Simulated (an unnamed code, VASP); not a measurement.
# Two plane-wave programs on BN

```
B N
1.0
     1.81300   -1.81300    0.00000
     1.81300    0.00000   -1.81300
     8.76296    6.49653    6.49653
B N
6 6
Cartesian
  2.8703 -0.7557 -0.7557
  6.4963 6.4963 6.4963
  2.8703 1.0573 1.0573
  6.4963 2.8703 2.8703
  2.8703 2.8703 2.8703
  6.4963 4.6833 4.6833
  5.5898 1.9638 1.9638
  5.5898 0.1508 0.1508
  5.5898 3.7768 3.7768
  9.2158 5.5898 5.5898
  5.5898 5.5898 5.5898
  1.9638 0.1508 0.1508
```

Alike in both runs: task single point; functional r2SCAN; k mesh 10 × 10 × 2; occupations gaussian, width 0.05 eV; no spin polarisation.

|  | VASP | unnamed code |
| --- | --- | --- |
| version | VASP 6.6.1 | unnamed code |
| potentials or method | VASP PAW PBE potentials, release 64 (B, N) | scalar-relativistic, plane waves, PAW |
| plane-wave cutoff (eV) | 520 | 500 |
| valence electrons in the cell | 48 | 48 |

|  | VASP | unnamed code | unnamed code less VASP |
| --- | --- | --- | --- |
| gap on the k mesh at the Fermi level (eV) | 2.58 | 2.59 | +0.005 |
| least direct gap on the mesh (eV) | 3.51 | 3.51 | +0.003 |
| pressure (GPa) | -0.7 | -1.7 | -1.00 |
| traceless stress, the component that is largest in VASP (GPa) | 15.13 | 15.14 | +0.011 |
| rms of the force components (eV/Å) | 0.878 | 0.883 | +0.0045 |

VASP's potentials were made for PBE, not for r2SCAN. Atom by atom the forces differ by 0.005 eV/Å (rms over components). The functional is the same, so the differences come from potentials, cutoffs and numerics.

Run times:

- unnamed code: 26 s of wall time on 2 threads of an Intel Xeon at 2.5 GHz (Skylake/Cascade Lake), started by `dft run input.yaml --threads 2 --pin off --max-ram 5120MiB --backend cpu --events-out ev --progress --plain --runs-dir out`.

Each time is that of a single run on a host shared with other jobs, which can slow it. A time includes anything else that the run computed. The unnamed code was a development build. These times show the scale of the cost.
